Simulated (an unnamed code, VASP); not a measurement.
**Mg2C: VASP beside the unnamed code**

```
C Mg
1.0
     0.00000    2.69603    2.71095
     2.69603    0.00000    2.71095
     2.69603    2.69603    0.00000
C Mg
1 2
Direct
  0.00000 0.00000 0.00000
  0.25000 0.25000 0.25000
  0.75000 0.75000 0.75000
```

Change from the starting cell: epitaxial_xy strain -0.6%.

Alike in both runs: task single point; functional PBE; k mesh 8 × 8 × 8; occupations fermi-dirac, width 0.02 eV; no spin polarisation.

|  | VASP | unnamed code |
| --- | --- | --- |
| version | VASP 6.6.1 | unnamed code |
| potentials or method | VASP PAW PBE potentials, release 64 (C, Mg) | plane waves, PAW |
| plane-wave cutoff (eV) | 520 | 420 |
| valence electrons in the cell | 8 | 24 |

```csv
,VASP,unnamed code,unnamed code less VASP
pressure (GPa),2.9,3.1,+0.15
"traceless stress, the component that is largest in VASP (GPa)",-1.07,-1.07,+0.007
```

VASP's potentials hold 8 valence electrons a cell and the unnamed code's 24, so a difference there can come from the potentials and not from the codes.

Cost of the runs:

|  | VASP | unnamed code |
| --- | --- | --- |
| wall time | not given | 1.1 s |
| run on | 1 core | 4 threads |
| processor | Intel Xeon Platinum 8259CL (Skylake/Cascade Lake) | not recorded |
| launch command | `mpirun -np 1 vasp_std > vasp.out` | `dft run input.yaml --threads 4 --pin off --max-ram 3686MiB --backend cpu --events-out ev --progress --plain --runs-dir out` |

Each run was timed once on a shared host, so it is rough. A time includes anything else that the run computed. The unnamed code was a development build. These times show the scale of the cost.
